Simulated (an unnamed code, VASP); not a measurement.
# Two plane-wave programs on Se

```
CELL_PARAMETERS angstrom
3.59468 0.00000 0.00000
0.00000 3.59468 0.00000
0.00000 0.00000 4.76405
ATOMIC_POSITIONS crystal
Se 0.00000 0.50000 0.92007
Se 0.50000 0.00000 0.07993
```

Alike in both runs: functional PBE; k mesh 16 × 16 × 12; occupations gaussian, width 0.1 eV; no spin polarisation.

The unnamed code relaxed the structure, and its values are those at the end. VASP's run is a single point on that final structure, the one shown.

|  | VASP | unnamed code |
| --- | --- | --- |
| version | VASP 6.6.1 | unnamed code |
| potentials or method | VASP PAW PBE potentials, release 64 (Se) | scalar-relativistic, plane waves, PAW |
| plane-wave cutoff (eV) | 520 | 420 |
| valence electrons in the cell | 12 | 32 |

```tsv
	VASP	unnamed code	unnamed code less VASP
gap on the k mesh at the Fermi level (eV)	none	none	-
pressure (GPa)	0.0	0.0	-0.03
```

A gap of «none» marks a metal or a gap that the smearing closes. VASP's potentials hold 12 valence electrons a cell and the unnamed code's 32, so a difference there can come from the potentials and not from the codes.

How long it took:

- unnamed code: 215 s of wall time on 1 thread of an Intel Xeon at 2.5 GHz (Skylake/Cascade Lake), started by `dft run input.yaml --threads 1 --pin off --max-ram 2560MiB --backend cpu --events-out ev --progress --plain --runs-dir out`.

Each run was timed once on a shared host, so it is rough. The unnamed code's time covers its whole relaxation, of 5 steps. The unnamed code was a development build. These times show the scale of the cost.
